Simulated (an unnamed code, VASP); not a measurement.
One calculation of Mo, two programs

File INCAR:

```
SYSTEM = Mo
PREC     = Accurate       ! precision mode
ENCUT    = 520            ! plane-wave cutoff, eV
EDIFF    = 1E-7           ! SCF threshold, eV
ISMEAR   = -1             ! smearing method
SIGMA    = 0.1            ! smearing width, eV
LREAL    = .False.        ! projectors in reciprocal space
LASPH    = .True.         ! aspherical terms in the spheres
NELM     = 80             ! most SCF steps
ALGO     = Normal         ! electronic algorithm
ISIF     = 2              ! what is computed and relaxed
LWAVE    = .False.        ! write WAVECAR
LCHARG   = .True.         ! write CHGCAR
LELF     = .True.         ! ELF
LVHAR    = .True.       
NBANDS   = 13             ! bands
```

Contents of KPOINTS:

```
Automatic mesh
0
Gamma
  15 15 15
  0 0 0
```

The input POSCAR:

```
Mo
1.0
    0.0000000000      1.9938551185      1.9938551185
    1.9938551185      0.0000000000      1.9938551185
    1.9938551185      1.9938551185      0.0000000000
Mo
1
Direct
    0.0000000000      0.0000000000      0.0000000000
```

Input for the unnamed code:

```yaml
crystal:
  lattice:
    - [0.0, 1.9938551185, 1.9938551185]
    - [1.9938551185, 0.0, 1.9938551185]
    - [1.9938551185, 1.9938551185, 0.0]
  atoms:
    - { symbol: Mo, position: [0.0, 0.0, 0.0] }
hamiltonian:
  xc: lda
  pseudopotentials:
    kind: paw
    paw:
      Mo: "pseudopotentials/Mo.paw"
basis:
  ecutwfc: 420
  fft_grid_basis: typed
kpoints:
  mp_grid: { grid: [15, 15, 15], shift: [0, 0, 0] }
magnetization:
  spin_polarized: false
scf:
  occupations: { method: fermi_dirac, width: 0.1 }
  lower_state_search: "off"
output:
  stress: true
  write_density: true
  write_potential: true
  elf: true
  volumetric_format: npy
```

Alike in both runs: task single point; functional LDA; k mesh 15 × 15 × 15; occupations fermi-dirac, width 0.1 eV; no spin polarisation.

```csv
,VASP,unnamed code
version,VASP 6.6.1,unnamed code
potentials or method,"VASP PAW LDA potentials, release 64 (Mo_sv), cutoff 520 eV","plane waves (420 eV) with PAW, scalar-relativistic"
valence electrons in the cell,14,14
```

VASP gave:

| Property | Result |
| --- | --- |
| pressure (GPa) | -8.3 |

**Question.** Estimate the unnamed code's values.

**Answer.** Pressure (GPa): -9.2.

LDA's correlation is that of Perdew and Zunger in VASP and of Perdew and Wang (1992) in the unnamed code.

Run times:

|  | unnamed code | VASP |
| --- | --- | --- |
| wall time | 1 s | not given |
| run on | 2 threads | 1 core |
| processor | Arm Neoverse V1 | AMD EPYC 7R13 |
| launch command | not recorded | `mpirun -np 1 vasp_std > vasp.out` |

Each time is that of a single run on a host shared with other jobs, which can slow it. A run may also have computed things that aren't shown. The unnamed code was a development build.
